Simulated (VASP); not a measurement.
# SnS2 (P-3m1) in VASP: a series of runs

The runs below take SnS2 through single point, with PBE.

Program: VASP 6.6.1. These are calculated values, not measurements. Logs are shortened: lines on timing, memory, paths and dates and some standing lists are left out, and cuts for length are marked.

## (1) The cell of the first run

The structure is trigonal, space group P-3m1 (No. 164). The conventional cell has a = 3.703 Å, b = 3.703 Å, c = 6.828 Å, α = 90.00°, β = 90.00°, γ = 120.00°. Within 3.4 Å of Sn (site symmetry -3m) lie 6 S at 2.60 Å. S (site symmetry 3m) has 3 Sn at 2.60 Å within 3.4 Å.

## (2) Single point, PBE

File INCAR:

```
PREC     = Accurate       # precision mode
ENCUT    = 520            # plane-wave cutoff, eV
EDIFF    = 1E-6           # SCF threshold, eV
ISMEAR   = 0              # smearing method
SIGMA    = 0.01           # smearing width, eV
LREAL    = Auto         
LASPH    = T              # aspherical terms in the spheres
NELM     = 100            # most SCF steps
ALGO     = Normal         # electronic algorithm
ISIF     = 2              # what is computed and relaxed
LWAVE    = F              # write WAVECAR
LCHARG   = F              # write CHGCAR
GGA      = PE             # functional
NBANDS   = 136            # bands
LUSENCCL = F
```

File KPOINTS:

```
Automatic mesh
0
Gamma
  2 2 2
  0.5 0.5 0.5
```

File POSCAR:

```
SnS2
1.0
   -5.5546873704     -3.2070002486     -6.8276761257
    0.0000000000      6.4140004972     -6.8276761257
    5.5546873704     -3.2070002486     -6.8276761257
Sn S
9 18
Direct
    0.6666666667      0.0000000000      0.3333333333
    0.6666666667      0.3333333333      0.0000000000
    0.3333333333      0.0000000000      0.6666666667
    0.6666666667      0.6666666667      0.6666666667
    0.3333333333      0.3333333333      0.3333333333
    0.0000000000      0.0000000000      0.0000000000
    0.3333333333      0.6666666667      0.0000000000
    1.0000000000      0.3333333333      0.6666666667
    1.0000000000      0.6666666667      0.3333333333
    0.4834055591      0.1500722258      0.1500722258
    0.4834055591      0.4834055591      0.8167388924
    0.1500722258      0.1500722258      0.4834055591
    0.4834055591      0.8167388924      0.4834055591
    0.1500722258      0.4834055591      0.1500722258
    0.8167388924      0.1500722258      0.8167388924
    0.1500722258      0.8167388924      0.8167388924
    0.8167388924      0.4834055591      0.4834055591
    0.8167388924      0.8167388924      0.1500722258
    0.1832611076      0.8499277742      0.1832611076
    0.1832611076      0.1832611076      0.8499277742
    0.8499277742      0.8499277742      0.5165944409
    0.1832611076      0.5165944409      0.5165944409
    0.8499277742      0.1832611076      0.1832611076
    0.5165944409      0.8499277742      0.8499277742
    0.8499277742      0.5165944409      0.8499277742
    0.5165944409      0.1832611076      0.5165944409
    0.5165944409      0.5165944409      0.1832611076
```

Potentials or basis: VASP PAW PBE potentials, release 64 (Sn_d, S).

On the command line:

```
cat potpaw_PBE.64/Sn_d/POTCAR potpaw_PBE.64/S/POTCAR > POTCAR
mpirun -np 1 vasp_std > vasp.out
```

OUTCAR:

```text
PREC = Accurate
   ENCUT = 520
   EDIFF = 1E-6
   ISMEAR = 0
   LREAL = Auto
   LASPH = T
   NELM = 100
   ISIF = 2
   GGA = PE

 ion  position               nearest neighbor table
   1  0.667  0.000  0.333-  18 2.60  23 2.60  21 2.60  10 2.60  13 2.60  26 2.60   6 3.70   2 3.70
                             9 3.70   4 3.70   5 3.70   3 3.70
   2  0.667  0.333  0.000-  15 2.60  23 2.60  25 2.60  10 2.60  27 2.60  11 2.60   8 3.70   6 3.70
                             1 3.70   5 3.70   4 3.70   7 3.70
   3  0.333  0.000  0.667-  16 2.60  20 2.60  12 2.60  24 2.60  13 2.60  26 2.60   6 3.70   7 3.70
                             8 3.70   5 3.70   4 3.70   1 3.70
   4  0.667  0.667  0.667-  21 2.60  24 2.60  25 2.60  17 2.60  11 2.60  13 2.60   7 3.70   9 3.70
                             1 3.70   3 3.70   8 3.70   2 3.70
   5  0.333  0.333  0.333-  10 2.60  12 2.60  14 2.60  22 2.60  27 2.60  26 2.60   2 3.70   8 3.70
                             3 3.70   1 3.70   7 3.70   9 3.70
   6  0.000  0.000  0.000-  16 2.60  18 2.60  20 2.60  23 2.60  15 2.60  19 2.60   1 3.70   3 3.70
                             8 3.70   9 3.70   2 3.70   7 3.70
   7  0.333  0.667  0.000-  19 2.60  16 2.60  14 2.60  24 2.60  11 2.60  27 2.60   9 3.70   6 3.70
                             3 3.70   4 3.70   5 3.70   2 3.70
   8  0.000  0.333  0.667-  15 2.60  20 2.60  25 2.60  12 2.60  22 2.60  17 2.60   2 3.70   3 3.70
                             6 3.70   5 3.70   4 3.70   9 3.70
   9  0.000  0.667  0.333-  19 2.60  18 2.60  14 2.60  21 2.60  17 2.60  22 2.60   7 3.70   6 3.70
                             1 3.70   4 3.70   5 3.70   8 3.70
  10  0.483  0.150  0.150-   5 2.60   2 2.60   1 2.60
  11  0.483  0.483  0.817-   4 2.60   7 2.60   2 2.60
  12  0.150  0.150  0.483-   5 2.60   8 2.60   3 2.60
  13  0.483  0.817  0.483-   4 2.60   3 2.60   1 2.60
  14  0.150  0.483  0.150-   5 2.60   7 2.60   9 2.60
  15  0.817  0.150  0.817-   2 2.60   8 2.60   6 2.60
[... 10 lines left out ...]
  26  0.517  0.183  0.517-   5 2.60   3 2.60   1 2.60
  27  0.517  0.517  0.183-   5 2.60   2 2.60   7 2.60

  LATTYP: Found a trigonal (rhomboedric) cell.
 ALAT       =     9.3678473330
 COS(alpha) =     0.2968149504

  Lattice vectors:

 A1 = (  -5.5546873704,  -3.2070002486,  -6.8276761257)
 A2 = (   0.0000000000,   6.4140004972,  -6.8276761257)
 A3 = (   5.5546873704,  -3.2070002486,  -6.8276761257)

Analysis of symmetry for initial positions (statically):
=====================================================================
 Subroutine PRICEL returns following result:

  LATTYP: Found a hexagonal cell.
 ALAT       =     3.7031249132
 C/A-ratio  =     1.8437606847

  Lattice vectors:

 A1 = (   3.7031249132,   0.0000000000,   0.0000000000)
 A2 = (  -1.8515624566,  -3.2070002483,   0.0000000000)
 A3 = (   0.0000000006,  -0.0000000003,  -6.8276761257)

   9 primitive cells build up your supercell.

 Routine SETGRP: Setting up the symmetry group for a
 trigonal (rhombohedral) supercell.

 Subroutine GETGRP returns: Found 12 space group operations
 (whereof 12 operations were pure point group operations)
 out of a pool of 12 trial point group operations.

The static configuration has the point symmetry D_3d.

Analysis of symmetry for dynamics (positions and initial velocities):
=====================================================================
 Subroutine PRICEL returns following result:

  LATTYP: Found a hexagonal cell.
 ALAT       =     3.7031249132
 C/A-ratio  =     1.8437606847

  Lattice vectors:

 A1 = (   3.7031249132,   0.0000000000,   0.0000000000)
 A2 = (  -1.8515624566,  -3.2070002483,   0.0000000000)
 A3 = (   0.0000000006,  -0.0000000003,  -6.8276761257)

   9 primitive cells build up your supercell.

 Routine SETGRP: Setting up the symmetry group for a
 trigonal (rhombohedral) supercell.

 Subroutine GETGRP returns: Found 12 space group operations
 (whereof 12 operations were pure point group operations)
 out of a pool of 12 trial point group operations.

The dynamic configuration has the point symmetry D_3d.

 Subroutine INISYM returns: Found 12 space group operations
 (whereof 12 operations are pure point group operations),
 and found     9 'primitive' translations

----------------------------------------------------------------------------------------

                                     Primitive cell

  volume of cell :      81.0850

  direct lattice vectors                    reciprocal lattice vectors
     3.703124913  0.000000000  0.000000000     0.270042200 -0.155908937  0.000000000
    -1.851562457 -3.207000248  0.000000000     0.000000000 -0.311817874  0.000000000
     0.000000001 -0.000000000 -6.827676126     0.000000000 -0.000000000 -0.146462718

  length of vectors
     3.703124913  3.703124913  6.827676126     0.311817874  0.311817874  0.146462718

  position of ions in fractional coordinates (direct lattice)
     1.000000000  0.000000000  0.000000000
     0.666666666  0.333333333  0.783550011
     0.333333333  0.666666667  0.216449989

  ion indices of the primitive-cell ions
   primitive index   ion index
                 1           1
                 2          18
                 3          23

----------------------------------------------------------------------------------------

 KPOINTS: Automatic mesh

Automatic generation of k-mesh.
 Grid dimensions read from file:
 generate k-points for:    2    2    2

 Generating k-lattice:

  Cartesian coordinates                     Fractional coordinates (reciprocal lattice)
    -0.045007033 -0.025984823 -0.024410453     0.500000000  0.000000000 -0.000000000
     0.000000000  0.051969646 -0.024410453     0.000000000  0.500000000  0.000000000
     0.045007033 -0.025984823 -0.024410453    -0.000000000  0.000000000  0.500000000

  Length of vectors
     0.057417021  0.057417021  0.057417021

  Shift w.r.t. Gamma in fractional coordinates (k-lattice)
     0.500000000  0.500000000  0.500000000

 Subroutine IBZKPT returns following result:
 ===========================================

 Found      2 irreducible k-points:

 Following reciprocal coordinates:
            Coordinates               Weight
  0.250000  0.250000  0.250000      2.000000
 -0.250000  0.250000  0.250000      6.000000
   k-points           NKPTS =      2   k-points in BZ     NKDIM =      2   number of bands    NBANDS=    136
   number of dos      NEDOS =    301   number of ions     NIONS =     27
   total plane-waves  NPLWV = 343000
   dimension x,y,z NGX =    70 NGY =   70 NGZ =   70
   dimension x,y,z NGXF=   140 NGYF=  140 NGZF=  140
   ions per type =               9  18
   NGX,Y,Z   is equivalent  to a cutoff of  12.42, 12.42, 12.42 a.u.
   NGXF,Y,Z  is equivalent  to a cutoff of  24.85, 24.85, 24.85 a.u.
 SYSTEM =  unknown system
   PREC   = accura    normal or accurate (medium, high low for compatibility)
   ISTART =      0    job   : 0-new  1-cont  2-samecut
   ICHARG =      2    charge: 1-file 2-atom 10-const
   ISPIN  =      1    spin polarized calculation?
   LNONCOLLINEAR =      F non collinear calculations
   LSORBIT =      F    spin-orbit coupling
   LASPH  =      T    aspherical Exc in radial PAW
   ENCUT  =  520.0 eV  38.22 Ry    6.18 a.u.  17.42 17.42 17.42*2*pi/ulx,y,z
   NELM   =    100;   NELMIN=  2; NELMDL= -5     # of ELM steps
   EDIFF  = 0.1E-05   stopping-criterion for ELM
   LREAL  =      T    real-space projection
   EDIFFG = 0.1E-04   stopping-criterion for IOM
   NSW    =      0    number of steps for IOM
   IBRION =     -1    ionic relax: 0-MD 1-quasi-New 2-CG
   NFREE  =      0    steps in history (QN), initial steepest desc. (CG)
   ISIF   =      2    stress and relaxation
   ISYM   =      2    0-nonsym 1-usesym 2-fastsym
   POTIM  = 0.5000    time-step for ionic-motion
   TEBEG  =    0.0;   TEEND  =   0.0 temperature during run
   PSTRESS=    0.0 pullay stress
   NELECT =     234.0000    total number of electrons
   NUPDOWN=      -1.0000    fix difference up-down
   EMIN   =  10.00;   EMAX   =-10.00  energy-range for DOS
   EFERMI =   0.00;   METHOD = LEGACY
   ISMEAR =     0;   SIGMA  =   0.01  broadening in eV -4-tet -1-fermi 0-gaus
   EFERMI_NEDOS =   21; number of points for ismear=-14 and -15
   IALGO  =     38    algorithm
   IMIX   =      4    mixing-type and parameters
     AMIX     =   0.40;   BMIX     =  1.00
     AMIX_MAG =   1.60;   BMIX_MAG =  1.00
  volume/ion in A,a.u.               =      27.03       182.40
  Fermi-wavevector in a.u.,A,eV,Ry     =   1.120519  2.117474 17.082967  1.255563
  Thomas-Fermi vector in A             =   2.257166
   LORBIT       =      0    0 simple, 1 ext, 2 COOP (PROOUT), +10 PAW based schemes
   GGA     = PE    functional components
   LHFCALC =     F    Hartree Fock is set to
   AEXX    =    0.0000 exact exchange contribution
   IVDW    =     0    specifies the selected vdW correction
   LEPSILON=     F    determine dielectric tensor
   LRPA    =     F    only Hartree local field effects (RPA)
 non-spin polarized calculation
 Gauss-broadening in eV      SIGMA  =   0.01
  energy-cutoff  :      520.00
  volume of cell :      729.76
 maximum number of plane-waves:     19696
 NGX is ok and might be reduce to    70
   NGX = 35   NGY = 35   NGZ = 35

 number of electron     234.0000010 magnetization

 Free energy of the ion-electron system (eV)
  ---------------------------------------------------
  ext. energy  EPLUGINS =         0.00000000
  ---------------------------------------------------
  free energy    TOTEN  =      -118.98256957 eV

  energy without entropy =     -118.98256957  energy(sigma->0) =     -118.98256957

 E-fermi :   2.7310     XC(G=0):  -8.5771

 val. band max:        2.6595633490   @ k =  -0.2500   0.2500   0.2500
 cond. band min:       4.2262558859   @ k =  -0.2500   0.2500   0.2500
 fundamental gap:      1.5666925369
 Fermi energy:         2.7310104760

 k-point     1 :       0.2500    0.2500    0.2500
  band No.  band energies     occupation
      1     -18.1247      2.00000
      2     -18.1247      2.00000
      3     -18.1247      2.00000
      4     -18.1246      2.00000
      5     -18.1246      2.00000
      6     -18.1246      2.00000
[... 121 lines left out ...]
    128       7.4672      0.00000
    129       7.4672      0.00000

 k-point     2 :      -0.2500    0.2500    0.2500
  band No.  band energies     occupation
      1     -18.1427      2.00000
      2     -18.1240      2.00000
      3     -18.1240      2.00000
      4     -18.1240      2.00000
      5     -18.1240      2.00000
      6     -18.1069      2.00000
[... 121 lines left out ...]
    128       7.3935      0.00000
    129       7.4439      0.00000
 [bands above 129 left out]

------------------------ aborting loop because EDIFF is reached ----------------------------------------

  FORCE on cell =-STRESS in cart. coord.  units (eV):
  Direction    XX          YY          ZZ          XY          YZ          ZX
  --------------------------------------------------------------------------------------
  -------------------------------------------------------------------------------------
  Total       -0.3122689     -0.3122689     -0.3198303      0.0000000     -0.0000000      0.0000000
  in kB       -0.6855775     -0.6855775     -0.7021783      0.0000000     -0.0000000      0.0000000
  external PRESSURE =      -0.6911111 kB  Pullay stress =       0.0000000 kB

 VOLUME and BASIS-vectors are now :
 -----------------------------------------------------------------------------
  energy-cutoff  :      520.00
  volume of cell :      729.76
      direct lattice vectors                 reciprocal lattice vectors
    -5.554687370 -3.207000249 -6.827676126    -0.090014067 -0.051969646 -0.048820906
     0.000000000  6.414000497 -6.827676126     0.000000000  0.103939291 -0.048820906
     5.554687370 -3.207000249 -6.827676126     0.090014067 -0.051969646 -0.048820906

 POSITION                                       TOTAL-FORCE (eV/Angst)
 -----------------------------------------------------------------------------------
     -1.85156     -3.20700     -6.82768        -0.000000      0.000000     -0.000000
     -3.70312     -0.00000     -6.82768         0.000000     -0.000000     -0.000000
      1.85156     -3.20700     -6.82768         0.000000     -0.000000     -0.000000
      0.00000      0.00000    -13.65535         0.000000      0.000000     -0.000000
      0.00000      0.00000     -6.82768        -0.000000      0.000000     -0.000000
      0.00000      0.00000     -0.00000         0.000000     -0.000000     -0.000000
[... 19 lines left out ...]
      0.00000     -2.13800     -8.30553         0.000000     -0.000000      0.011375
     -1.85156      1.06900     -8.30553         0.000000     -0.000000      0.011375
 -----------------------------------------------------------------------------------
    total drift:                               -0.000000      0.000000      0.000000

  FREE ENERGIE OF THE ION-ELECTRON SYSTEM (eV)
  ---------------------------------------------------
  free  energy   TOTEN  =      -118.9825695720 eV

  energy  without entropy=     -118.9825695720  energy(sigma->0) =     -118.98256957
```

Wall time 37 s (1 × NVIDIA H100 80GB with 1 thread of Intel Xeon Platinum 8481C at 2.70GHz (Sapphire Rapids), shared host); peak memory 1.5 GiB.

What came out:

```
Free energy            : -118.9826 eV
Pressure               : -0.1 GPa
Largest force          : 0.011 eV/Å
Band gap on the k mesh : 1.57 eV
```

Forces in eV/Å, atoms in the order of the input:
```
Sn   0.000  0.000  0.000
Sn   0.000  0.000  0.000
Sn   0.000  0.000  0.000
Sn   0.000  0.000  0.000
Sn   0.000  0.000  0.000
Sn   0.000  0.000  0.000
Sn   0.000  0.000  0.000
Sn   0.000  0.000  0.000
Sn   0.000  0.000  0.000
S    0.000  0.000 -0.011
S    0.000  0.000 -0.011
S    0.000  0.000 -0.011
S    0.000  0.000 -0.011
S    0.000  0.000 -0.011
S    0.000  0.000 -0.011
S    0.000  0.000 -0.011
S    0.000  0.000 -0.011
S    0.000  0.000 -0.011
S    0.000  0.000  0.011
S    0.000  0.000  0.011
S    0.000  0.000  0.011
S    0.000  0.000  0.011
S    0.000  0.000  0.011
S    0.000  0.000  0.011
S    0.000  0.000  0.011
S    0.000  0.000  0.011
S    0.000  0.000  0.011
```

Levels at points of the mesh, in eV from the valence-band top:
| k point | band 115 | band 116 | band 117 | band 118 | band 119 | band 120 |
| --- | --- | --- | --- | --- | --- | --- |
| (0.25, 0.25, 0.25) | -0.12 | -0.11 | -0.11 | 2.00 | 2.00 | 2.00 |

Caveat: spin-orbit coupling is left out, which moves the levels of the heavy elements.

## (3) Single point, PBE

File INCAR:

```
SYSTEM = SnS2
  PREC = Accurate
  ENCUT = 500
  EDIFF = 1E-6
  ISMEAR = 0
  SIGMA = 0.01
  LREAL = .FALSE.
  LASPH = .TRUE.
  NELM = 120
  ALGO = Normal
  ISIF = 2
  LWAVE = .FALSE.
  LCHARG = .FALSE.
  GGA = PE
  NBANDS = 93
  GGA_COMPAT = .FALSE.
```

File KPOINTS:

```
Automatic mesh
0
G
  1 1 1
  0 0 0
```

File POSCAR:

```
SnS2
1.0
    3.7031249140     -6.4140004978      0.0000000000
   -3.7031249140      0.0000000000      6.8276762004
   -5.5546873710     -3.2070002489     -6.8276762004
Sn S
6 12
Direct
    0.6666666667      0.6666666667      0.6666666667
    0.1666666667      0.6666666667      0.6666666667
    0.8333333333      0.3333333333      0.3333333333
    0.3333333333      0.3333333333      0.3333333333
    0.5000000000      0.0000000000      0.0000000000
    0.0000000000      0.0000000000      0.0000000000
    0.4249638867      0.6998555468      0.4834055600
    0.9249638867      0.6998555468      0.4834055600
    0.5916305534      0.3665222134      0.1500722266
    0.0916305534      0.3665222134      0.1500722266
    0.2582972200      0.0331888801      0.8167388933
    0.7582972200      0.0331888801      0.8167388933
    0.7417027800      0.9668111199      0.1832611067
    0.2417027800      0.9668111199      0.1832611067
    0.9083694466      0.6334777866      0.8499277734
    0.4083694466      0.6334777866      0.8499277734
    0.5750361133      0.3001444532      0.5165944400
    0.0750361133      0.3001444532      0.5165944400
```

Potentials or basis: VASP PAW PBE potentials, release 64 (Sn_d, S).

On the command line:

```
cat potpaw_PBE.64/Sn_d/POTCAR potpaw_PBE.64/S/POTCAR > POTCAR
mpirun -np 1 vasp_gam > vasp.out
```

It took 48 s on 1 thread of Intel Xeon Platinum 8559C (Emerald Rapids), shared host; peak memory 0.43 GiB.

Results (log left out):

| Quantity | Value |
| --- | --- |
| Free energy | -74.9629 eV |
| Pressure | 1.8 GPa |
| Largest force | 0.439 eV/Å |
| Band gap on the k mesh | 1.60 eV |

Forces on the atoms (eV/Å):
```
Sn   0.000  0.000  0.000
Sn   0.000  0.000  0.000
Sn   0.000  0.000  0.000
Sn   0.000  0.000  0.000
Sn   0.000  0.000  0.000
Sn   0.000  0.000  0.000
S    0.197  0.335 -0.205
S    0.197  0.335 -0.205
S    0.197  0.335 -0.205
S    0.197  0.335 -0.205
S    0.197  0.335 -0.205
S    0.197  0.335 -0.205
S   -0.197 -0.335  0.205
S   -0.197 -0.335  0.205
S   -0.197 -0.335  0.205
S   -0.197 -0.335  0.205
S   -0.197 -0.335  0.205
S   -0.197 -0.335  0.205
```

Stress tensor (GPa, compression positive):
```
 0.06 -2.52  1.00
-2.52  5.50  0.88
 1.00  0.88 -0.18
```

Levels at points of the mesh, in eV from the valence-band top:
| k point | band 75 | band 76 | band 77 | band 78 | band 79 | band 80 | band 81 | band 82 |
| --- | --- | --- | --- | --- | --- | --- | --- | --- |
| (0.00, 0.00, 0.00) | -0.04 | -0.04 | -0.03 | 0.00 | 1.60 | 2.10 | 2.13 | 2.13 |

Caveat: the k points lie up to 0.90 Å⁻¹ apart; spin-orbit coupling is left out, which moves the levels of the heavy elements. A k mesh can miss the band edges.
